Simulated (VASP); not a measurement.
# TmH2 (P6_3/mmc) in VASP: a series of runs, part 2 of 2

VASP 6.6.1.

**3. Single point, PBE**

This run uses another cell than the first one, of 13.11 Å³/atom.

INCAR

```
ALGO = Normal ; EDIFF = 1E-6
ENCUT = 500 ; GGA = PE
GGA_COMPAT = F ; ISIF = 2
ISMEAR = 0 ; LASPH = T
LCHARG = F ; LMAXMIX = 6
LREAL = F ; LWAVE = F
NBANDS = 20 ; NELM = 200
PREC = Accurate ; SIGMA = 0.1
```

KPOINTS

```
k-points
0
Gamma
  6 6 4
```

POSCAR

```
TmH2
1.0
    4.1777260300      0.0000000000      0.0000000000
   -2.0888630200      3.6180168800      0.0000000000
    0.0000000000      0.0000000000      5.2049093000
Tm H
2 4
Direct
    0.3333333300      0.6666666700      0.2500000000
    0.6666666700      0.3333333300      0.7500000000
    0.3333333300      0.6666666700      0.7500000000
    0.6666666700      0.3333333300      0.2500000000
    0.0000000000      0.0000000000      0.0000000000
    0.0000000000      0.0000000000      0.5000000000
```

Potentials or basis: VASP PAW PBE potentials, release 64 (Tm_3, H), 4f in core.

Launch:

```console
cat potpaw_PBE.64/Tm_3/POTCAR potpaw_PBE.64/H/POTCAR > POTCAR
mpirun -np 1 vasp_std > vasp.out
```

OUTCAR:

```text
EDIFF = 1E-6
   ENCUT = 500
   GGA = PE
   ISIF = 2
   ISMEAR = 0
   LASPH = T
   LREAL = F
   NELM = 200
   PREC = Accurate

 ion  position               nearest neighbor table
   1  0.333  0.667  0.250-   2 3.55   2 3.55   2 3.55   2 3.55   2 3.55   2 3.55
   2  0.667  0.333  0.750-   1 3.55   1 3.55   1 3.55   1 3.55   1 3.55   1 3.55
   3  0.333  0.667  0.750-
   4  0.667  0.333  0.250-
   5  0.000  0.000  0.000-
   6  0.000  0.000  0.500-

  LATTYP: Found a hexagonal cell.
 ALAT       =     4.1777260300
 C/A-ratio  =     1.2458713814

  Lattice vectors:

 A1 = (   4.1777260300,   0.0000000000,   0.0000000000)
 A2 = (  -2.0888630200,   3.6180168800,   0.0000000000)
 A3 = (   0.0000000000,   0.0000000000,   5.2049093000)

Analysis of symmetry for initial positions (statically):
=====================================================================
 Subroutine PRICEL returns:
 Original cell was already a primitive cell.

 Routine SETGRP: Setting up the symmetry group for a
 hexagonal supercell.

 Subroutine GETGRP returns: Found 24 space group operations
 (whereof 12 operations were pure point group operations)
 out of a pool of 24 trial point group operations.

The static configuration has the point symmetry D_3d.
 The point group associated with its full space group is D_6h.

Analysis of symmetry for dynamics (positions and initial velocities):
=====================================================================
 Subroutine PRICEL returns:
 Original cell was already a primitive cell.

 Routine SETGRP: Setting up the symmetry group for a
 hexagonal supercell.

 Subroutine GETGRP returns: Found 24 space group operations
 (whereof 12 operations were pure point group operations)
 out of a pool of 24 trial point group operations.

The dynamic configuration has the point symmetry D_3d.
 The point group associated with its full space group is D_6h.

 Subroutine INISYM returns: Found 24 space group operations
 (whereof 12 operations are pure point group operations),
 and found     1 'primitive' translations

----------------------------------------------------------------------------------------

                                     Primitive cell

  volume of cell :      78.6726

  direct lattice vectors                    reciprocal lattice vectors
     4.177726030  0.000000000  0.000000000     0.239364667  0.138197255  0.000000000
    -2.088863020  3.618016880  0.000000000     0.000000000  0.276394509  0.000000000
     0.000000000  0.000000000  5.204909300     0.000000000  0.000000000  0.192126307

  length of vectors
     4.177726030  4.177726039  5.204909300     0.276394510  0.276394509  0.192126307

  position of ions in fractional coordinates (direct lattice)
     0.333333330  0.666666670  0.250000000
     0.666666670  0.333333330  0.750000000
     0.333333330  0.666666670  0.750000000
     0.666666670  0.333333330  0.250000000
     0.000000000  0.000000000  0.000000000
     0.000000000  0.000000000  0.500000000

  ion indices of the primitive-cell ions
   primitive index   ion index
                 1           1
                 2           2
                 3           3
                 4           4
                 5           5
                 6           6

----------------------------------------------------------------------------------------

 KPOINTS: k-points

Automatic generation of k-mesh.
 Grid dimensions read from file:
 generate k-points for:    6    6    4

 Generating k-lattice:

  Cartesian coordinates                     Fractional coordinates (reciprocal lattice)
     0.039894111  0.023032876  0.000000000     0.166666667 -0.000000000  0.000000000
     0.000000000  0.046065752  0.000000000     0.000000000  0.166666667  0.000000000
     0.000000000  0.000000000  0.048031577     0.000000000  0.000000000  0.250000000

  Length of vectors
     0.046065752  0.046065752  0.048031577

  Shift w.r.t. Gamma in fractional coordinates (k-lattice)
     0.000000000  0.000000000  0.000000000

 Subroutine IBZKPT returns following result:
 ===========================================

 Found     21 irreducible k-points:

 Following reciprocal coordinates:
            Coordinates               Weight
  0.000000  0.000000  0.000000      1.000000
  0.166667  0.000000  0.000000      6.000000
  0.333333 -0.000000  0.000000      6.000000
  0.500000  0.000000  0.000000      3.000000
  0.166667  0.166667  0.000000      6.000000
  0.333333  0.166667  0.000000     12.000000
[... 13 lines left out ...]
  0.333333  0.166667  0.500000     12.000000
  0.333333  0.333333  0.500000      2.000000
   k-points           NKPTS =     21   k-points in BZ     NKDIM =     21   number of bands    NBANDS=     20
   number of dos      NEDOS =    301   number of ions     NIONS =      6
   total plane-waves  NPLWV =  36000
   dimension x,y,z NGX =    30 NGY =   30 NGZ =   40
   dimension x,y,z NGXF=    60 NGYF=   60 NGZF=   80
   ions per type =               2   4
   NGX,Y,Z   is equivalent  to a cutoff of  11.94, 11.94, 12.78 a.u.
   NGXF,Y,Z  is equivalent  to a cutoff of  23.88, 23.88, 25.55 a.u.
 SYSTEM =  unknown system
   PREC   = accura    normal or accurate (medium, high low for compatibility)
   ISTART =      0    job   : 0-new  1-cont  2-samecut
   ICHARG =      2    charge: 1-file 2-atom 10-const
   ISPIN  =      1    spin polarized calculation?
   LNONCOLLINEAR =      F non collinear calculations
   LSORBIT =      F    spin-orbit coupling
   LASPH  =      T    aspherical Exc in radial PAW
   ENCUT  =  500.0 eV  36.75 Ry    6.06 a.u.   7.62  7.62  9.49*2*pi/ulx,y,z
   NELM   =    200;   NELMIN=  2; NELMDL= -5     # of ELM steps
   EDIFF  = 0.1E-05   stopping-criterion for ELM
   LREAL  =      F    real-space projection
   EDIFFG = 0.1E-04   stopping-criterion for IOM
   NSW    =      0    number of steps for IOM
[... 5 lines left out ...]
   TEBEG  =    0.0;   TEEND  =   0.0 temperature during run
   PSTRESS=    0.0 pullay stress
   NELECT =      22.0000    total number of electrons
   NUPDOWN=      -1.0000    fix difference up-down
   EMIN   =  10.00;   EMAX   =-10.00  energy-range for DOS
   EFERMI =   0.00;   METHOD = LEGACY
   ISMEAR =     0;   SIGMA  =   0.10  broadening in eV -4-tet -1-fermi 0-gaus
   EFERMI_NEDOS =   21; number of points for ismear=-14 and -15
   IALGO  =     38    algorithm
   IMIX   =      4    mixing-type and parameters
     AMIX     =   0.40;   BMIX     =  1.00
     AMIX_MAG =   1.60;   BMIX_MAG =  1.00
  volume/ion in A,a.u.               =      13.11        88.48
  Fermi-wavevector in a.u.,A,eV,Ry     =   1.070552  2.023050 15.593390  1.146082
  Thomas-Fermi vector in A             =   2.206266
   LORBIT       =      0    0 simple, 1 ext, 2 COOP (PROOUT), +10 PAW based schemes
   GGA     = PE    functional components
   LHFCALC =     F    Hartree Fock is set to
   AEXX    =    0.0000 exact exchange contribution
   IVDW    =     0    specifies the selected vdW correction
   LEPSILON=     F    determine dielectric tensor
   LRPA    =     F    only Hartree local field effects (RPA)
 non-spin polarized calculation
 Gauss-broadening in eV      SIGMA  =   0.10
  energy-cutoff  :      500.00
  volume of cell :       78.67
 maximum number of plane-waves:      2029
   NGX = 15   NGY = 15   NGZ = 19

 number of electron      21.9999993 magnetization

 Free energy of the ion-electron system (eV)
  ---------------------------------------------------
  ext. energy  EPLUGINS =         0.00000000
  ---------------------------------------------------
  free energy    TOTEN  =       -23.63496855 eV

  energy without entropy =      -23.60892104  energy(sigma->0) =      -23.62194480

 E-fermi :   3.1296     XC(G=0):  -9.6593

 val. band max:        3.1275771255   @ k =   0.1667   0.1667   0.2500
 cond. band min:       3.1881258517   @ k =   0.1667   0.1667   0.2500
 fundamental gap:      0.0605487262
 Fermi energy:         3.1296183339

 k-point     1 :       0.0000    0.0000    0.0000
  band No.  band energies     occupation
      1     -23.6211      2.00000
      2     -23.5458      2.00000
      3     -23.5458      2.00000
      4     -23.4352      2.00000
      5     -23.4352      2.00000
      6     -23.2611      2.00000
[... 472 lines left out ...]
     19       8.2091      0.00000
     20       8.2094      0.00000

------------------------ aborting loop because EDIFF is reached ----------------------------------------

  FORCE on cell =-STRESS in cart. coord.  units (eV):
  Direction    XX          YY          ZZ          XY          YZ          ZX
  --------------------------------------------------------------------------------------
  -------------------------------------------------------------------------------------
  Total       -7.7577608     -7.7577608     -3.1718980      0.0000000      0.0000000     -0.0000000
  in kB     -157.9876926   -157.9876933    -64.5960681      0.0000002      0.0000000     -0.0000000
  external PRESSURE =    -126.8571513 kB  Pullay stress =       0.0000000 kB

 VOLUME and BASIS-vectors are now :
 -----------------------------------------------------------------------------
  energy-cutoff  :      500.00
  volume of cell :       78.67
      direct lattice vectors                 reciprocal lattice vectors
     4.177726030  0.000000000  0.000000000     0.239364667  0.138197255  0.000000000
    -2.088863020  3.618016880  0.000000000     0.000000000  0.276394509  0.000000000
     0.000000000  0.000000000  5.204909300     0.000000000  0.000000000  0.192126307

 POSITION                                       TOTAL-FORCE (eV/Angst)
 -----------------------------------------------------------------------------------
     -0.00000      2.41201      1.30123         0.000000     -0.000000      0.000000
      2.08886      1.20601      3.90368         0.000000      0.000000      0.000000
     -0.00000      2.41201      3.90368        -0.000000     -0.000000      0.000000
      2.08886      1.20601      1.30123        -0.000000      0.000000      0.000000
      0.00000      0.00000      0.00000        -0.000000      0.000000      0.000000
      0.00000      0.00000      2.60245        -0.000000      0.000000      0.000000
 -----------------------------------------------------------------------------------
    total drift:                               -0.000001      0.000000     -0.000000

  FREE ENERGIE OF THE ION-ELECTRON SYSTEM (eV)
  ---------------------------------------------------
  free  energy   TOTEN  =       -23.6349685472 eV

  energy  without entropy=      -23.6089210448  energy(sigma->0) =      -23.62194480
```

stdout:

```text
POSCAR found type information on POSCAR TmH
 POSCAR found :  2 types and       6 ions
 scaLAPACK will be used
 LDA part: xc-table for (Slater+PW92), standard interpolation
 POSCAR, INCAR and KPOINTS ok, starting setup
 FFT: planning ... GRIDC
 FFT: planning ... GRID_SOFT
 FFT: planning ... GRID
 WAVECAR not read
 entering main loop
```

It took 18 s on 1 thread of AMD EPYC 9R45 (Zen 5), shared host; peak memory 0.16 GiB.

What came out:

```
Free energy            : -23.6350 eV
Pressure               : -12.7 GPa
Band gap on the k mesh : zero (bands 11 and 12 overlap by 2.31 eV)
```

Levels at points of the mesh, in eV from the Fermi level:
```csv
k point,band 7,band 8,band 9,band 10,band 11,band 12,band 13,band 14,band 15,band 16
"(0.00, 0.00, 0.00)",-8.79,-5.83,-3.20,-2.09,0.11,0.11,1.01,1.01,1.11,1.11
"(0.50, 0.00, 0.00)",-6.25,-5.89,-5.24,-3.77,-0.07,0.82,0.98,2.67,2.90,2.98
"(0.00, 0.00, 0.50)",-7.34,-7.34,-2.26,-2.26,-0.17,-0.17,-0.17,-0.17,1.37,1.37
"(0.50, 0.00, 0.50)",-5.25,-5.25,-5.04,-5.04,-0.46,-0.46,0.88,0.88,2.88,2.88
```

Caveat: the stress differs along the axes, from -16 to -6 GPa; spin-orbit coupling is left out, which moves the levels of the heavy elements; the 4f electrons are frozen in the core, so they carry no moment and show no levels.

**4. Single point, PBE**

INCAR

```
SYSTEM = TmH2
PREC     = Accurate       ! precision mode
ENCUT    = 500            ! plane-wave cutoff, eV
EDIFF    = 1E-6           ! SCF threshold, eV
ISMEAR   = 0              ! smearing method
SIGMA    = 0.1            ! smearing width, eV
LREAL    = .FALSE.        ! projectors in reciprocal space
LASPH    = .TRUE.         ! aspherical terms in the spheres
NELM     = 200            ! most SCF steps
ALGO     = Normal         ! electronic algorithm
ISIF     = 2              ! what is computed and relaxed
LWAVE    = .FALSE.        ! write WAVECAR
LCHARG   = .FALSE.        ! write CHGCAR
GGA      = PE             ! functional
NBANDS   = 20             ! bands
GGA_COMPAT= .FALSE.      
LMAXMIX  = 6              ! l up to which the mixer works
```

KPOINTS

```
Automatic mesh
0
G
  12 12 8
  0 0 0
```

POSCAR

```
TmH2
1.0
    3.6116981368      0.0000000000      0.0000000000
   -1.8058490684      3.1278223373      0.0000000000
    0.0000000000      0.0000000000      5.5084364340
Tm H
2 4
Direct
    0.3333333333      0.6666666667      0.2500000000
    0.6666666667      0.3333333333      0.7500000000
    0.3333333333      0.6666666667      0.7500000000
    0.6666666667      0.3333333333      0.2500000000
    0.0000000000      0.0000000000      0.0000000000
    0.0000000000      0.0000000000      0.5000000000
```

Launch:

```console
cat potpaw_PBE.64/Tm_3/POTCAR potpaw_PBE.64/H/POTCAR > POTCAR
mpirun -np 1 vasp_std > vasp.out
```

Run time: 58 s. Hardware: 1 thread of AMD EPYC 9R45 (Zen 5), shared host; peak memory 0.22 GiB.

It converged, with:

```
Free energy            : -24.7806 eV
Pressure               : 0.6 GPa
Band gap on the k mesh : zero (bands 11 and 12 overlap by 2.43 eV)
```

Stress tensor (GPa, compression positive):
```
0.81 0.00 0.00
0.00 0.81 0.00
0.00 0.00 0.25
```

Levels at points of the mesh, in eV from the Fermi level:
| k point | band 9 | band 10 | band 11 | band 12 | band 13 | band 14 |
| --- | --- | --- | --- | --- | --- | --- |
| (0.00, 0.00, 0.00) | -4.53 | -1.65 | 0.39 | 0.39 | 1.31 | 1.31 |
| (0.50, 0.00, 0.00) | -5.75 | -5.34 | 0.27 | 0.47 | 0.76 | 2.62 |
| (0.00, 0.00, 0.50) | -3.15 | -3.15 | 0.40 | 0.40 | 0.40 | 0.40 |
| (0.50, 0.00, 0.50) | -5.48 | -5.48 | -0.66 | -0.66 | 1.90 | 1.90 |

Caveat: spin-orbit coupling is left out, which moves the levels of the heavy elements; the 4f electrons are frozen in the core, so they carry no moment and show no levels. Spin polarisation is off, so any magnetic state and its effect on volume and gap are missing.

**5. The runs side by side**

| cell | k mesh | gap on the mesh (eV) | pressure (GPa) |
| --- | --- | --- | --- |
| a = 3.621, b = 3.621, c = 5.482 Å, angles 90.0, 90.0, 120.0°, 6 atoms | 6 × 6 × 4 | none | 0.5 |
| a = 4.178, b = 4.178, c = 5.205 Å, angles 90.0, 90.0, 120.0°, 6 atoms | 6 × 6 × 4 | none | -12.7 |
| a = 3.612, b = 3.612, c = 5.508 Å, angles 90.0, 90.0, 120.0°, 6 atoms | 12 × 12 × 8 | none | 0.6 |

Alike in all rows: task single point; level PBE; potentials or basis VASP PAW PBE potentials, release 64 (Tm_3, H), 4f in core; no spin polarisation; cutoff (eV) 500; smearing gaussian 0.1 eV.

Caveats: spin-orbit coupling is left out, which moves the levels of the heavy elements; the 4f electrons are frozen in the core, so they carry no moment and show no levels; the stress differs along the axes, from -16 to -6 GPa (at least some runs).

Absolute energies hang on the potentials; compare differences alone.

The gap in the log of VASP goes by the Fermi energy; the results here count the filled bands.